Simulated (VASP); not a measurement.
Wanted: the native input for a VASP 6.6.1 run.

* Task: relaxation of cell and atoms
* Functional: PBE
* Potentials or basis: VASP PAW PBE potentials, release 64 (Al, N)
* Cutoff: 600 eV
* k mesh: 10 × 10 × 10
* Occupations: gaussian, width 0.1 eV
* Spin: no spin polarisation
* Dipole correction: no
* Further INCAR settings: ALGO = Normal; EDIFF = 1e-07; IBRION = 2; EDIFFG = -0.01; NSW = 100; ISIF = 3

The structure of Al4N lies in POSCAR:

```
Al4N
1.0
    3.7604719457     -2.7296557620      0.0000000000
    3.7604719457      2.7296557620      0.0000000000
   -3.7255195797      0.0000000000      3.7524185937
Al N
4 1
Direct
    0.8174387865      0.8174387865      0.1442009752
    0.1825612135      0.1825612135      0.8557990248
    0.3273933882      0.3273933882      0.5071219109
    0.6726066118      0.6726066118      0.4928780891
    0.5000000000      0.5000000000      0.0000000000
```

One way to write it, as run:

INCAR

```
ALGO     = Normal         # electronic algorithm
EDIFF    = 1E-7           # SCF threshold, eV
EDIFFG   = -0.01          # ionic threshold
ENCUT    = 600            # plane-wave cutoff, eV
GGA      = PE             # functional
IBRION   = 2              # ionic algorithm
ISIF     = 3              # what is computed and relaxed
ISMEAR   = 0              # smearing method
LASPH    = T              # aspherical terms in the spheres
LCHARG   = F              # write CHGCAR
LREAL    = F              # projectors in reciprocal space
LWAVE    = F              # write WAVECAR
NELM     = 100            # most SCF steps
NSW      = 100            # ionic steps
PREC     = Accurate       # precision mode
SIGMA    = 0.1            # smearing width, eV
```

KPOINTS

```
k-points
0
Gamma
  10 10 10
```

Potentials or basis: VASP PAW PBE potentials, release 64 (Al, N).

Command:

```sh
$ cat potpaw_PBE.64/Al/POTCAR potpaw_PBE.64/N/POTCAR > POTCAR
$ mpirun -np 1 vasp_std > vasp.out
```

Results of the run:

| Item | Value |
| --- | --- |
| Relaxed volume | 15.46 Å³/atom |
| Relaxed cell | a = 4.652 Å, b = 4.652 Å, c = 5.280 Å, α = 124.62°, β = 124.62°, γ = 73.12° |
| Space group after relaxing (to 0.05 Å) | I4/m (No. 87) |
| Energy gained by relaxing | 1.4 meV/atom |
| Ionic steps | 11 |
| Pressure after relaxing | 0.0 GPa |
| Largest force after relaxing | 0.006 eV/Å |

It took 26 min on 1 thread of Intel(R) Xeon(R) Platinum 8488C (Sapphire Rapids) (shared host), peak memory 0.48 GiB.
